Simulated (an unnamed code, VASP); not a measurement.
One calculation of Na2S, two programs

The input POSCAR:

```
Na2S
1.0
    0.0000000000      3.2554286216      3.2554286216
    3.2554286216      0.0000000000      3.2554286216
    3.2554286216      3.2554286216      0.0000000000
Na S
2 1
Direct
    0.2500000000      0.2500000000      0.2500000000
    0.7500000000      0.7500000000      0.7500000000
    0.0000000000      0.0000000000      0.0000000000
```

INCAR.step1

```
ALGO = Normal
EDIFF = 1E-5
ENCUT = 400
GGA = PE
GGA_COMPAT = False
ISIF = 2
ISMEAR = 0
LASPH = True
LCHARG = False
LREAL = False
LWAVE = True
NBANDS = 17
NELM = 120
PREC = Accurate
SIGMA = 0.01
```

Contents of INCAR.step2:

```
AEXX = 1.0
AGGAC = 0.0
ALDAC = 0.0
ALGO = Normal
EDIFF = 1E-6
ENCUT = 400
GGA = PE
GGA_COMPAT = False
ISIF = 2
ISMEAR = 0
ISTART = 1
LASPH = True
LCHARG = False
LHFCALC = True
LREAL = False
LWAVE = False
NBANDS = 17
NELM = 120
PREC = Accurate
PRECFOCK = Normal
SIGMA = 0.01
```

Contents of KPOINTS:

```
k-points
0
Gamma
  6 6 6
```

Input for the unnamed code:

```yaml
crystal:
  lattice:
    - [0.0, 3.2554286216, 3.2554286216]
    - [3.2554286216, 0.0, 3.2554286216]
    - [3.2554286216, 3.2554286216, 0.0]
  atoms:
    - { symbol: Na, position: [0.25, 0.25, 0.25] }
    - { symbol: Na, position: [0.75, 0.75, 0.75] }
    - { symbol: S, position: [0.0, 0.0, 0.0] }
kpoints:
  mp_grid: { grid: [6, 6, 6] }
  band_path:
    path:
      - [0.0, 0.0, 0.0]
      - [0.5, 0.0, 0.5]
      - [0.625, 0.25, 0.625]
      - [0.375, 0.375, 0.75]
      - [0.5, 0.5, 0.5]
      - [0.5, 0.25, 0.75]
    npoints: 1
hamiltonian:
  xc: hf
scf:
  occupations: { method: fixed }
  n_extra_bands: 4
output:
  forces: true
  stress: true
  eigenvalues: true
```

Alike in both runs: task single point; functional HF; k mesh 6 × 6 × 6; no spin polarisation.

```csv
,VASP,unnamed code
version,VASP 6.6.1,unnamed code
potentials or method,"VASP PAW PBE potentials, release 64 (Na_pv, S)","plane waves, PAW"
plane-wave cutoff (eV),400,420
occupations,"gaussian, width 0.01 eV",fixed
valence electrons in the cell,20,24
```

The unnamed code gave:

- gap on the k mesh at the Fermi level (eV): 9.62
- pressure (GPa): 1.8

Which values does VASP return?

gap on the k mesh at the Fermi level (eV): 9.62; pressure (GPa): 1.7.

VASP's potentials were made for PBE, not for HF. VASP's potentials hold 20 valence electrons a cell and the unnamed code's 24, so a difference there can come from the potentials and not from the codes. The unnamed code's warnings: stress exchange threshold loose, stress scf threshold loose.

Time and hardware:

- unnamed code: 58 s of wall time on 2 threads (processor not recorded), started by `dft run input.yaml --threads 2 --pin off --max-ram 2211MiB --backend cpu --events-out ev --progress --plain --runs-dir out`.

Each run was timed once on a shared host, so it is rough. A run may also have computed things that aren't shown. The unnamed code was a development build. These times show the scale of the cost.
